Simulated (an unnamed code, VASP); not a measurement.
# One calculation of AlCu3, two programs

```
Al Cu
1.0
    -0.21989    2.66584    2.66584
     2.66584   -0.21989    2.66584
     2.66584    2.66584   -0.21989
Al Cu
1 3
Direct
  0.00000 0.00000 0.00000
  0.50000 0.50000 0.50000
  0.25000 0.25000 0.25000
  0.75000 0.75000 0.75000
```

Alike in both runs: task single point; functional LDA; k mesh 14 × 14 × 14; occupations gaussian, width 0.15 eV; no spin polarisation.

|  | VASP | unnamed code |
| --- | --- | --- |
| version | VASP 6.6.1 | unnamed code |
| potentials or method | VASP PAW LDA potentials, release 64 (Al, Cu) | scalar-relativistic, plane waves, PAW |
| plane-wave cutoff (eV) | 520 | 520 |
| valence electrons in the cell | 36 | 60 |

VASP gave:

- gap on the k mesh at the Fermi level (eV): none
- pressure (GPa): 22.0
- traceless stress, the component that is largest in VASP (GPa): 17.24
- rms of the force components (eV/Å): 0.040

Q: Which values does the unnamed code return?

A: gap on the k mesh at the Fermi level (eV): none; pressure (GPa): 21.2; traceless stress, the component that is largest in VASP (GPa): 17.19; rms of the force components (eV/Å): 0.044.

The unnamed code warns that its potentials were made for another functional, while VASP's fit it. LDA's correlation is that of Perdew and Zunger in VASP and of Perdew and Wang (1992) in the unnamed code. Atom by atom the forces differ by 0.005 eV/Å (rms over components). A gap of «none» marks a metal or a gap that the smearing closes. VASP's potentials hold 36 valence electrons a cell and the unnamed code's 60, so a difference there can come from the potentials and not from the codes.

Time and hardware:

|  | VASP | unnamed code |
| --- | --- | --- |
| wall time | not given | 41 s |
| run on | 1 core | 2 threads |
| processor | Intel Xeon 6975P-C (Granite Rapids) | Arm Neoverse N1 |
| launch command | `mpirun -np 1 vasp_std > vasp.out` | `dft run input.yaml --threads 2 --pin off --max-ram 4096MiB --backend cpu --events-out ev --progress --plain --runs-dir out` |

Each time is that of a single run on a host shared with other jobs, which can slow it. A time includes anything else that the run computed. The unnamed code was a development build.
